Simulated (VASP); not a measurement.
A run of VASP 6.6.1 is set up as follows.

Contents of INCAR:

```
SYSTEM = Al3S4I
  PREC = Accurate
  ENCUT = 520
  EDIFF = 1E-7
  ISMEAR = 0
  SIGMA = 0.1
  LREAL = .False.
  LASPH = .True.
  NELM = 60
  ALGO = Normal
  ISIF = 2
  LWAVE = .False.
  LCHARG = .False.
  GGA = PE
  NBANDS = 30
```

File KPOINTS:

```
regular mesh
0
Gamma
  4 2 2
  0 0 0
```

The input POSCAR:

```
Al3S4I
1.0
   -0.0009521159     -3.6870010298     -0.0006288046
   -6.3744904400     -0.0015905470      0.0093074826
    3.0181860554     -0.0003965924     -8.9100589917
Al S I
3 4 1
Direct
    0.5002783868      0.4571426240      0.3340141049
    0.9999302049      0.4998573149      0.7291247578
    1.0004796055      0.8641298684      0.1483819416
    0.5003935550      0.7896415263      0.2734941715
   -0.0012768863      0.8251688716      0.9120497944
    1.0004207717      0.2646983431      0.2199713192
    0.5001137971      0.5755002558      0.5831432923
    0.4996605653      0.2362611860      0.7998216285
```

Potentials or basis: VASP PAW PBE potentials, release 64 (Al, S, I).

Command:

```console
$ cat potpaw_PBE.64/Al/POTCAR potpaw_PBE.64/S/POTCAR potpaw_PBE.64/I/POTCAR > POTCAR
$ mpirun -np 1 vasp_std > vasp.out
```

What does it give for the pressure?

-0.1 GPa.

What does it give for the largest force?

0.020 eV/Å.

Estimate the band gap on the k mesh.

1.24 eV (least direct gap 1.58 eV).

Forces in eV/Å, atoms in the order of the input:
```
Al   0.005  0.000  0.005
Al  -0.019  0.001 -0.007
Al   0.003  0.001 -0.002
S   -0.003  0.000 -0.004
S    0.012 -0.001  0.004
S   -0.009 -0.002 -0.002
S    0.000  0.001  0.005
I    0.010  0.000  0.001
```

Caveat: the k points lie up to 0.52 Å⁻¹ apart; spin-orbit coupling is left out, which moves the levels of the heavy elements. A k mesh can miss the band edges.

Cost: the PBE single point behind this (8 atoms in its input) took 58 s (wall time) on one MPI rank of Intel Xeon 6975P-C (Granite Rapids). The host was shared with other jobs, which can slow a run.
